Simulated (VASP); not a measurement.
B4PdRu2: relaxation of cell and atoms with PBE

Crystal: B4PdRu2.

```
B Ru Pd
1.0
     3.59828    0.00000    0.00000
    -1.79914    3.11620    0.00000
     0.00000    0.00000    7.63850
B Ru Pd
4 2 1
Cartesian
  0.0000 2.0775 6.4813
  0.0000 2.0775 1.1571
  1.7991 1.0387 1.1571
  1.7991 1.0387 6.4813
  0.0000 2.0775 3.8192
  1.7991 1.0387 3.8192
  0.0000 0.0000 3.8192
```

The cell was generated, and may not be a known phase.

| Item | Value |
| --- | --- |
| Program | VASP 6.6.1 |
| Task | relaxation of cell and atoms |
| Functional | PBE |
| Potentials or basis | VASP PAW PBE potentials, release 64 (B, Ru_pv, Pd) |
| Cutoff | 500 eV |
| k mesh | 5 × 5 × 2 |
| Occupations | gaussian, width 0.2 eV |
| Spin | no spin polarisation |
| Dipole correction | no |
| Further INCAR settings | ALGO = Normal; EDIFF = 1e-07; IBRION = 2; EDIFFG = -0.08; NSW = 36; ISIF = 3 |

```json
{"Relaxed volume": "14.57 Å³/atom", "Relaxed cell": "a = 4.587 Å, b = 4.587 Å, c = 5.596 Å, α = 90.00°, β = 90.00°, γ = 120.00°", "Space group after relaxing (to 0.1 Å)": "P6/mmm (No. 191)", "Pressure after relaxing": "0.0 GPa", "Largest force after relaxing": "0.033 eV/Å", "Band gap on the k mesh": "zero (bands 25 and 26 overlap by 0.65 eV)"}
```

Forces on the atoms (eV/Å):
```
B    0.000  0.000 -0.033
B    0.000  0.000  0.033
B    0.000  0.000  0.033
B    0.000  0.000 -0.033
Ru   0.000  0.000  0.000
Ru   0.000  0.000  0.000
Pd   0.000  0.000  0.000
```

Stress tensor (GPa, compression positive):
```
-0.41  0.00  0.00
 0.00 -0.41  0.00
 0.00  0.00  0.87
```

Final structure:
```yaml
crystal:
  lattice:
    - [4.58710, 0.00000, 0.00000]
    - [-2.29355, 3.97255, 0.00000]
    - [0.00000, 0.00000, 5.59624]
  atoms:
    - { symbol: B, position: [0.33333, 0.66667, 0.85222] }
    - { symbol: B, position: [0.33333, 0.66667, 0.14778] }
    - { symbol: B, position: [0.66667, 0.33333, 0.14778] }
    - { symbol: B, position: [0.66667, 0.33333, 0.85222] }
    - { symbol: Ru, position: [0.33333, 0.66667, 0.50000] }
    - { symbol: Ru, position: [0.66667, 0.33333, 0.50000] }
    - { symbol: Pd, position: [0.00000, 0.00000, 0.50000] }
```

Levels at points of the mesh, in eV from the Fermi level:
| k point | band 22 | band 23 | band 24 | band 25 | band 26 | band 27 | band 28 | band 29 |
| --- | --- | --- | --- | --- | --- | --- | --- | --- |
| (0.00, 0.00, 0.00) | -2.00 | -1.09 | -0.94 | -0.94 | 0.12 | 0.12 | 0.23 | 1.90 |
| (0.00, 0.00, 0.50) | -1.55 | -1.08 | -0.07 | -0.07 | 0.61 | 0.61 | 1.65 | 2.47 |

Wall time 7.1 min on 1 thread of Intel(R) Xeon(R) Platinum 8488C (Sapphire Rapids) (shared host), peak memory 0.22 GiB.

Caveat: the k points lie up to 0.56 Å⁻¹ apart in the final cell, too coarse for converged energies and pressures of a metal; the volume moved by over 15 % at a fixed basis, so the end points are rough; the relaxation stopped at a loose force limit of 0.08 eV/Å, so its end isn't a converged minimum.
